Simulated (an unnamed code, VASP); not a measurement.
## InP in VASP and in the unnamed code

```xyz
2
Lattice="0.0000 2.9134 2.9134 2.9134 0.0000 2.9134 2.9134 2.9134 0.0000" Properties=species:S:1:pos:R:3 pbc="T T T"
In    0.0000    0.0000    0.0000
P     1.4567    1.4567    1.4567
```

Alike in both runs: functional LDA; k mesh 10 × 10 × 10; occupations gaussian, width 0.02 eV; no spin polarisation.

The unnamed code relaxed the structure, and its values are those at the end. VASP's run is a single point on that final structure, the one shown.

```csv
,VASP,unnamed code
version,VASP 6.6.1,unnamed code
potentials or method,"VASP PAW LDA potentials, release 64 (In_d, P), cutoff 500 eV","scalar-relativistic, plane waves, PAW"
valence electrons in the cell,18,18
```

The unnamed code gave:

- gap on the k mesh at the Fermi level (eV): 0.58
- least direct gap on the mesh (eV): 0.58
- pressure (GPa): 0.0

Q: Which values does VASP return?

A: gap on the k mesh at the Fermi level (eV): 0.61; least direct gap on the mesh (eV): 0.61; pressure (GPa): 0.0.

LDA's correlation is that of Perdew and Zunger in VASP and of Perdew and Wang (1992) in the unnamed code.

Run times:

|  | VASP | unnamed code |
| --- | --- | --- |
| wall time | not given | 5.5 s |
| run on | 1 core | 4 threads |
| processor | Intel Xeon Platinum 8559C (Emerald Rapids) | AMD EPYC 7R43 (Zen 3) |
| launch command | `mpirun -np 1 vasp_std > vasp.out` | `dft run input.yaml --threads 4 --pin off --max-ram 10240MiB --backend cpu --events-out ev --progress --plain --runs-dir out` |

Each time is that of a single run on a host shared with other jobs, which can slow it. The unnamed code's time covers its whole relaxation, of 5 steps. The unnamed code was a development build.
